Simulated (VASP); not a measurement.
Runs of VASP 6.6.1 on FeSi. Symmetry: P2_13, No. 198, cubic system. The conventional cell has a = 4.551 Å, b = 4.551 Å, c = 4.551 Å, α = 90.00°, β = 90.00°, γ = 90.00°. Within 3.1 Å of Fe (site symmetry 3) lie 7 Si at 2.32 to 2.55 Å and 6 Fe at 2.79 Å. Si (site symmetry 3) has 7 Fe at 2.32 to 2.55 Å and 6 Si at 2.82 Å within 3.1 Å. 

| level | spin | cutoff (eV) | gap on the mesh (eV) | pressure (GPa) | moment (μB) | largest force (eV/Å) |
| --- | --- | --- | --- | --- | --- | --- |
| PBE | collinear, ferromagnetic start | 600 | none | (a) | 3.75 | 0.10 |
| r2SCAN | off | 660 | (b) | -20.1 | - | 0.30 |
| PBE | off | 600 | 0.14 | -13.6 | - | 0.26 |
| r2SCAN | collinear, ferromagnetic start | 660 | none | -13.6 | 4.73 | 0.20 |

Alike in all rows: task single point; potentials or basis VASP PAW PBE potentials, release 64 (Fe, Si); cell as given; k mesh 7 × 7 × 7; smearing fermi-dirac 0.05 eV.

Question: Estimate the missing entries.

Answer: (a) -10.3; (b) 0.30.

Caveats: the cell stands under tension; the PAW data sets were made with another functional, which shifts forces and pressure a little (at least some runs); an odd mesh through Γ misses points on the zone boundary, where band edges can lie (at least some runs).

A gap of «none» marks levels without a gap at the run's occupations.

Wall time of the runs with 8 atoms in the input: PBE single point (2 runs), 64 s to 3.2 min each; r2SCAN single point (2 runs), 5 to 13 min each. They ran on one MPI rank of virtual AMD Turin. Launch command: `mpirun -np 1 vasp_std > vasp.out`. This isn't a like-for-like benchmark. The hosts were shared with other jobs, which can slow a run.
